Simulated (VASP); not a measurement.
# InSb (rocksalt type) (Fm-3m) in VASP: a series of runs, part 2 of 2

VASP 6.6.1. Earlier steps stand in the parts before.

### Step 6. Single point, PBEsol (19.79 Å³/atom)

This run uses another cell than the first one, of 19.79 Å³/atom.

POSCAR

```
InSb
1.0
    0.0000000000      2.7049612799      2.7049612799
    2.7049612799      0.0000000000      2.7049612799
    2.7049612799      2.7049612799      0.0000000000
In Sb
1 1
Direct
    0.0000000000      0.0000000000      0.0000000000
    0.5000000000      0.5000000000      0.5000000000
```

INCAR.step1

```
ALGO = Normal
EDIFF = 1E-6
ENCUT = 520
GGA = PS
ISIF = 2
ISMEAR = -1
LASPH = T
LCHARG = T
LREAL = F
LWAVE = F
NBANDS = 16
NELM = 100
PREC = Accurate
SIGMA = 0.1
```

KPOINTS.step1

```
k-points
0
Gamma
  12 12 12
```

INCAR.step2

```
ALGO = Normal
EDIFF = 1E-6
ENCUT = 520
GGA = PS
ICHARG = 11
ISIF = 2
ISMEAR = -5
LASPH = T
LCHARG = F
LORBIT = 11
LREAL = F
LWAVE = F
NBANDS = 16
NEDOS = 2001
NELM = 100
PREC = Accurate
SIGMA = 0.1
```

KPOINTS.step2

```
k-points
0
Gamma
  18 18 18
```

Potentials or basis: VASP PAW PBE potentials, release 64 (In_d, Sb).

Command:

```sh
$ cat potpaw_PBE.64/In_d/POTCAR potpaw_PBE.64/Sb/POTCAR > POTCAR
$ cp INCAR.step1 INCAR
$ cp KPOINTS.step1 KPOINTS
$ mpirun -np 1 vasp_std > vasp.out
$ cp INCAR.step2 INCAR
$ cp KPOINTS.step2 KPOINTS
$ mpirun -np 1 vasp_std > vasp.out
```

Run time: 64 s. Hardware: 1 thread of AMD EPYC 9R45 (Zen 5), shared host; peak memory 0.22 GiB.

The run converged. Its results:

```yaml
Valence_electrons_inside_the_program's_atomic_spheres: In 11.80; Sb 2.68
```

Levels at points of the mesh, in eV from the Fermi level:
```csv
k point,band 6,band 7,band 8,band 9,band 10,band 11,band 12,band 13
"(0.00, 0.00, 0.00)",-14.19,-0.24,-0.24,-0.24,2.97,6.39,6.39,6.39
"(0.50, 0.00, 0.00)",-11.05,-8.80,0.55,0.55,2.32,2.32,2.54,4.66
"(0.50, 0.50, 0.00)",-9.23,-7.09,-3.58,-3.58,-3.02,2.38,11.05,11.05
```

Caveat: the PAW data sets were made with another functional, which shifts forces and pressure a little; spin-orbit coupling is left out, which moves the levels of the heavy elements.

### Step 7. Single point, PBEsol (27.49 Å³/atom)

This run uses another cell than the first one, of 27.49 Å³/atom.

POSCAR

```
InSb
1.0
    0.0000000000      3.0179836825      3.0179836825
    3.0179836825      0.0000000000      3.0179836825
    3.0179836825      3.0179836825      0.0000000000
In Sb
1 1
Direct
    0.0000000000      0.0000000000      0.0000000000
    0.5000000000      0.5000000000      0.5000000000
```

INCAR.step1

```
  PREC = Accurate
  ENCUT = 520
  EDIFF = 1E-6
  ISMEAR = -1
  SIGMA = 0.1
  LREAL = False
  LASPH = True
  NELM = 60
  ALGO = Normal
  ISIF = 2
  LWAVE = False
  LCHARG = True
  GGA = PS
  NBANDS = 16
```

KPOINTS.step1

```
regular mesh
0
Gamma
  12 12 12
```

INCAR.step2

```
  PREC = Accurate
  ENCUT = 520
  EDIFF = 1E-6
  ISMEAR = -5
  SIGMA = 0.1
  LREAL = False
  LASPH = True
  NELM = 60
  ALGO = Normal
  ISIF = 2
  LWAVE = False
  LCHARG = False
  GGA = PS
  LORBIT = 11
  NEDOS = 1001
  ICHARG = 11
```

KPOINTS.step2

```
regular mesh
0
Gamma
  18 18 18
```

Potentials or basis: VASP PAW PBE potentials, release 64 (In_d, Sb).

Command:

```sh
$ cat potpaw_PBE.64/In_d/POTCAR potpaw_PBE.64/Sb/POTCAR > POTCAR
$ cp INCAR.step1 INCAR
$ cp KPOINTS.step1 KPOINTS
$ mpirun -np 1 vasp_std > vasp.out
$ cp INCAR.step2 INCAR
$ cp KPOINTS.step2 KPOINTS
$ mpirun -np 1 vasp_std > vasp.out
```

OUTCAR:

```text
PREC = Accurate
   ENCUT = 520
   EDIFF = 1E-6
   ISMEAR = -5
   LREAL = False
   LASPH = True
   NELM = 60
   ISIF = 2
   GGA = PS
   LORBIT = 11
   ICHARG = 11

 ion  position               nearest neighbor table
   1  0.000  0.000  0.000-   2 3.02   2 3.02   2 3.02   2 3.02   2 3.02   2 3.02
   2  0.500  0.500  0.500-   1 3.02   1 3.02   1 3.02   1 3.02   1 3.02   1 3.02

  LATTYP: Found a face centered cubic cell.
 ALAT       =     6.0359673650

  Lattice vectors:

 A1 = (   0.0000000000,   3.0179836825,   3.0179836825)
 A2 = (   3.0179836825,   0.0000000000,   3.0179836825)
 A3 = (   3.0179836825,   3.0179836825,   0.0000000000)

Analysis of symmetry for initial positions (statically):
=====================================================================
 Subroutine PRICEL returns:
 Original cell was already a primitive cell.

 Routine SETGRP: Setting up the symmetry group for a
 face centered cubic supercell.

 Subroutine GETGRP returns: Found 48 space group operations
 (whereof 48 operations were pure point group operations)
 out of a pool of 48 trial point group operations.

The static configuration has the point symmetry O_h .

Analysis of symmetry for dynamics (positions and initial velocities):
=====================================================================
 Subroutine PRICEL returns:
 Original cell was already a primitive cell.

 Routine SETGRP: Setting up the symmetry group for a
 face centered cubic supercell.

 Subroutine GETGRP returns: Found 48 space group operations
 (whereof 48 operations were pure point group operations)
 out of a pool of 48 trial point group operations.

The dynamic configuration has the point symmetry O_h .

 Subroutine INISYM returns: Found 48 space group operations
 (whereof 48 operations are pure point group operations),
 and found     1 'primitive' translations

[... 132 lines left out ...]

 number of electron      17.9999991 magnetization

 Free energy of the ion-electron system (eV)
  ---------------------------------------------------
  ext. energy  EPLUGINS =         0.00000000
  ---------------------------------------------------
  free energy    TOTEN  =        -7.53609928 eV

  energy without entropy =       -7.53609928  energy(sigma->0) =       -7.53609928

 E-fermi :   7.0643     XC(G=0): -10.0991

 val. band max:        7.1680890679   @ k =   0.2778   0.0000   0.0000
 cond. band min:       6.9607142365   @ k =  -0.4444   0.2778   0.0000
 fundamental gap:     -0.2073748314
 Fermi energy:         7.0643372290

 k-point     1 :       0.0000    0.0000    0.0000
  band No.  band energies     occupation
      1      -7.3191      2.00000
      2      -7.3191      2.00000
      3      -7.2837      2.00000
      4      -7.2837      2.00000
      5      -7.2837      2.00000
      6      -4.2084      2.00000
      7       6.9112      2.00000
      8       7.0203      2.00000
      9       7.0203      2.00000
     10       7.0203      0.00655
     11      13.2599      0.00000
     12      13.2602      0.00000
     13      13.2604      0.00000
[... 354 lines left out ...]
  band No.  band energies     occupation
      1      -7.3407      2.00000
      2      -7.3342      2.00000
      3      -7.2847      2.00000
      4      -7.2702      2.00000
      5      -7.2669      2.00000
      6      -3.5386      2.00000
      7       3.1011      2.00000
      8       6.5674      2.04091
      9       7.4348      0.00000
     10       9.4905      0.00000
     11      10.6400      0.00000
     12      10.7647      0.00000
     13      12.1585      0.00000

 [... further k-points ...]

------------------------ aborting loop because EDIFF is reached ----------------------------------------

  FORCE on cell =-STRESS in cart. coord.  units (eV):
  Direction    XX          YY          ZZ          XY          YZ          ZX
  --------------------------------------------------------------------------------------
  -------------------------------------------------------------------------------------
  Total       -0.1367310     -0.1367310     -0.1367310      0.0000000      0.0000000     -0.0000000
  in kB       -3.9847123     -3.9847123     -3.9847123      0.0000000      0.0000000     -0.0000000
  external PRESSURE =      -3.9847123 kB  Pullay stress =       0.0000000 kB

 VOLUME and BASIS-vectors are now :
 -----------------------------------------------------------------------------
  energy-cutoff  :      520.00
  volume of cell :       54.98
      direct lattice vectors                 reciprocal lattice vectors
     0.000000000  3.017983683  3.017983683    -0.165673527  0.165673527  0.165673527
     3.017983683  0.000000000  3.017983683     0.165673527 -0.165673527  0.165673527
     3.017983683  3.017983683  0.000000000     0.165673527  0.165673527 -0.165673527

 POSITION                                       TOTAL-FORCE (eV/Angst)
 -----------------------------------------------------------------------------------
      0.00000      0.00000      0.00000        -0.000000      0.000000     -0.000000
      3.01798      3.01798      3.01798         0.000000     -0.000000      0.000000
 -----------------------------------------------------------------------------------
    total drift:                                0.000000     -0.000000     -0.000000

  FREE ENERGIE OF THE ION-ELECTRON SYSTEM (eV)
  ---------------------------------------------------
  free  energy   TOTEN  =        -7.5360992824 eV

  energy  without entropy=       -7.5360992824  energy(sigma->0) =       -7.53609928

 total charge

# of ion       s       p       d       tot
------------------------------------------
    1        0.909   0.597   9.865  11.371
    2        1.185   1.218   0.027   2.429
--------------------------------------------------
tot          2.094   1.815   9.891  13.800
```

OUTCAR.step1:

```text
PREC = Accurate
   ENCUT = 520
   EDIFF = 1E-6
   ISMEAR = -1
   LREAL = False
[... 677 lines left out ...]
      0.00000      0.00000      0.00000        -0.000000     -0.000000      0.000000
      3.01798      3.01798      3.01798         0.000000      0.000000     -0.000000
 -----------------------------------------------------------------------------------
    total drift:                                0.000000     -0.000000     -0.000000

  FREE ENERGIE OF THE ION-ELECTRON SYSTEM (eV)
  ---------------------------------------------------
  free  energy   TOTEN  =        -7.5564636185 eV

  energy  without entropy=       -7.5175781229  energy(sigma->0) =       -7.53702087
```

Run time: 59 s. Hardware: 1 thread of AMD EPYC 9R45 (Zen 5), shared host; peak memory 0.27 GiB.

Results:

* Valence electrons inside the program's atomic spheres: In 11.37; Sb 2.43

Levels at points of the mesh, in eV from the Fermi level:
| k point | band 6 | band 7 | band 8 | band 9 | band 10 | band 11 | band 12 | band 13 |
| --- | --- | --- | --- | --- | --- | --- | --- | --- |
| (0.00, 0.00, 0.00) | -11.27 | -0.15 | -0.04 | -0.04 | -0.04 | 6.20 | 6.20 | 6.20 |
| (0.50, 0.00, 0.00) | -9.33 | -6.65 | 0.38 | 0.38 | 2.20 | 2.45 | 2.45 | 3.42 |
| (0.50, 0.50, 0.00) | -8.53 | -4.70 | -3.33 | -2.25 | -2.25 | 3.12 | 8.57 | 8.57 |

Caveat: the PAW data sets were made with another functional, which shifts forces and pressure a little; spin-orbit coupling is left out, which moves the levels of the heavy elements.
